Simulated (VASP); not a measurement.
## SiH6O: single point with PBEsol

SiH6O:

```xyz
24
Lattice="8.0163 0.0000 0.0000 0.0000 8.0163 0.0000 0.0000 0.0000 8.0163" Properties=species:S:1:pos:R:3 pbc="T T T"
Si    6.5057    6.6416    1.0055
Si    2.7088    8.8754    6.8283
Si    3.2640    1.1444    2.8377
H     7.3080    7.8717    1.4864
H     6.3144    5.5769    2.0470
H     5.2170    7.0810    0.9159
H     7.0341    6.1347   -0.2895
H     2.9609    8.6982    8.3021
H     3.6620    8.5083    5.7359
H     1.2267    8.8202    6.9666
H     2.5773   10.1648    6.2659
H     3.3570   -0.3851    3.4790
H     3.1545    2.3044    3.7026
H     4.5427    1.3851    2.0767
H     2.1054    1.1408    1.9131
H     8.5681    7.2062    5.0514
H     7.8702    6.0585    4.0979
H     7.6351    1.4298    4.6889
H     8.4724    1.4433    3.6140
H    -1.2741    3.7136    2.7835
H    -1.3518    4.2441    4.3197
O     8.2787    6.2003    4.9413
O     8.4763    0.9811    4.4044
O    -0.8053    3.9587    3.5937
```

```json
{
 "Program": "VASP 6.6.1",
 "Task": "single point",
 "Functional": "PBEsol",
 "Potentials or basis": "VASP PAW PBE potentials, release 64 (Si, H, O)",
 "Cutoff": "520 eV",
 "k mesh": "1 × 1 × 1",
 "Occupations": "fermi-dirac, width 0.02 eV",
 "Spin": "no spin polarisation",
 "Dipole correction": "no",
 "Further INCAR settings": "ALGO = Normal; EDIFF = 1e-06; NBANDS = 42"
}
```

```yaml
Pressure: 0.9 GPa
Largest_force: 4.285 eV/Å
```

Forces on the atoms (eV/Å):
```
Si   2.392 -0.146  0.603
Si  -0.561 -0.196  0.637
Si   0.603 -2.072  0.045
H   -0.173 -0.747 -0.098
H    0.473  0.050 -0.052
H   -2.824  1.072 -0.585
H    0.069 -0.089 -0.026
H    0.820  0.029 -0.688
H   -0.204 -1.166  0.365
H   -0.318 -1.138 -0.572
H    0.285  2.254  0.079
H   -0.091  1.947 -0.616
H   -0.119  0.376  0.793
H   -0.153 -0.113 -0.036
H   -0.226  0.093  0.097
H   -1.081 -2.488 -0.942
H   -0.346  0.153 -1.382
H    0.507 -0.643  0.858
H    1.029  1.545 -3.863
H   -0.667  0.214  0.248
H   -1.022  0.231  0.414
O    1.423  2.235  2.273
O   -1.476 -0.697  3.004
O    1.661 -0.703 -0.557
```

Stress tensor (GPa, compression positive):
```
 1.25 -0.72  0.36
-0.72 -0.49 -0.15
 0.36 -0.15  2.08
```

Levels at points of the mesh, in eV from the Fermi level:
| k point | band 22 | band 23 | band 24 | band 25 | band 26 | band 27 |
| --- | --- | --- | --- | --- | --- | --- |
| (0.00, 0.00, 0.00) | -1.57 | -0.97 | -0.51 | 3.78 | 4.32 | 4.89 |

Wall time 98 s on 1 thread of Intel Xeon 8481C, with other jobs on the host, peak memory 0.48 GiB.

Caveat: the k points lie up to 0.78 Å⁻¹ apart; the atoms stand as in a frame of molecular dynamics; the PAW data sets were made with another functional, which shifts forces and pressure a little.
